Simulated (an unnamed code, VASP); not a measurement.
Two plane-wave programs on La

```xyz
4
Lattice="3.5996 0.0000 0.0000 -1.7998 3.1174 0.0000 0.0000 0.0000 11.5524" Properties=species:S:1:pos:R:3 pbc="T T T"
La   -1.7998    3.1174    0.0000
La    1.7998    3.1174    5.7762
La    0.0000    2.0782    8.6643
La    1.7998    1.0391    2.8881
```

Alike in both runs: task single point; functional LDA; k mesh 10 × 10 × 3; no spin polarisation.

|  | VASP | unnamed code |
| --- | --- | --- |
| version | VASP 6.6.1 | unnamed code |
| potentials or method | VASP PAW LDA potentials, release 64 (La) | plane waves (420 eV) with PAW, scalar-relativistic |
| plane-wave cutoff (eV) | 520 | 420 |
| occupations | methfessel-paxton of order 1, width 0.1 eV | cold, width 0.1 eV |
| valence electrons in the cell | 44 | 44 |

|  | VASP | unnamed code | unnamed code less VASP |
| --- | --- | --- | --- |
| pressure (GPa) | -0.2 | -0.1 | +0.08 |
| traceless stress, the component that is largest in VASP (GPa) | -0.23 | -0.22 | +0.008 |

The unnamed code warns that its potentials were made for another functional, while VASP's fit it. LDA's correlation is that of Perdew and Zunger in VASP and of Perdew and Wang (1992) in the unnamed code.

Neither program's run includes spin-orbit coupling.

How long it took:

- unnamed code: 3.3 s of wall time on 2 threads of an Arm Neoverse V1, started by `dft run input.yaml --threads 2 --pin off --max-ram 5120MiB --backend cpu --events-out ev --progress --plain --runs-dir out`.

Each run was timed once on a host shared with other jobs, which can slow it. A run may also have computed things that aren't shown. The unnamed code was a development build. These times show the scale of the cost.
